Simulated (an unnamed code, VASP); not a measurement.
# Ti2NbB3 in VASP and in the unnamed code

```
Ti Nb B
1.0
     2.83036    0.00000    0.00000
     0.00000    2.83036    0.00000
     0.00000    0.00000   10.53234
Ti Nb B
2 1 3
Direct
  0.50000 0.50000 0.86814
  0.50000 0.50000 0.13186
  0.00000 0.00000 0.00000
  0.00000 0.00000 0.66477
  0.00000 0.00000 0.33523
  0.50000 0.50000 0.50000
```

Change from the starting cell: species swapped into the Er2Mg3Ru type (P4/mmm, No. 123).

Alike in both runs: task relaxation of cell and atoms; functional PBE; k mesh 6 × 6 × 2; occupations gaussian, width 0.1 eV; no spin polarisation.

|  | VASP | unnamed code |
| --- | --- | --- |
| version | VASP 6.6.1 | unnamed code |
| potentials or method | VASP PAW PBE potentials, release 64 (Ti_sv, Nb_sv, B), cutoff 600 eV | scalar-relativistic, plane waves, PAW |
| valence electrons in the cell | 46 | 46 |

The unnamed code gave:

```
gap on the k mesh at the Fermi level, each at its own relaxed structure (eV) : none
relaxed volume (Å³/atom)                                                     : 11.58
relaxed cell length with the largest relative difference (Å)                 : 9.709
```

Problem. What did VASP give for the same quantities?

Solution. gap on the k mesh at the Fermi level, each at its own relaxed structure (eV): none; relaxed volume (Å³/atom): 11.86; relaxed cell length with the largest relative difference (Å): 7.542.

A gap of «none» marks a metal or a gap that the smearing closes. One of these differences is far larger than is usual between the two programs; its cause wasn't traced.

The k mesh is coarse, so the values compare programs but aren't converged. Noted on VASP's run: the volume moved by over 15 %.

Cost of the runs:

|  | VASP | unnamed code |
| --- | --- | --- |
| wall time | not given | 65 s |
| run on | 1 core | 1 thread |
| processor | Intel Xeon 6975P-C | AMD EPYC 7R43 (Zen 3) |
| launch command | `mpirun -np 1 vasp_std > vasp.out` | `dft run input.yaml --threads 1 --pin off --max-ram 2560MiB --backend cpu --events-out ev --progress --plain --runs-dir out` |

Each run was timed once on a shared host, so it is rough. The unnamed code's time covers its whole relaxation, of 16 steps. The unnamed code was a development build.
